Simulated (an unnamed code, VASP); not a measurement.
Fe in VASP and in the unnamed code

```
Fe
1.0
    -1.34982    1.34982    1.34982
     1.34982   -1.34982    1.34982
     1.34982    1.34982   -1.34982
Fe
1
Direct
  0.00000 0.00000 0.00000
```

Alike in both runs: task single point; functional LDA; k mesh 16 × 16 × 16; occupations fermi-dirac, width 0.01 eV; no spin polarisation.

|  | VASP | unnamed code |
| --- | --- | --- |
| version | VASP 6.6.1 | unnamed code |
| potentials or method | VASP PAW LDA potentials, release 64 (Fe), cutoff 600 eV | plane waves (420 eV) with PAW, scalar-relativistic |
| valence electrons in the cell | 8 | 16 |

The unnamed code gave:

* pressure (GPa): -1.1

Estimate VASP's values.

pressure (GPa): -1.5.

LDA's correlation is that of Perdew and Zunger in VASP and of Perdew and Wang (1992) in the unnamed code. VASP's potentials hold 8 valence electrons a cell and the unnamed code's 16, so a difference there can come from the potentials and not from the codes.

Cost of the runs:

- unnamed code: 0.88 s of wall time on 2 threads of an Arm Neoverse V2, started by `dft run input.yaml --threads 2 --pin off --max-ram 5120MiB --backend cpu --events-out ev --progress --plain --runs-dir out`.

Each time is that of a single run on a shared host, so it is rough. A run may also have computed things that aren't shown. The unnamed code was a development build. These times show the scale of the cost.
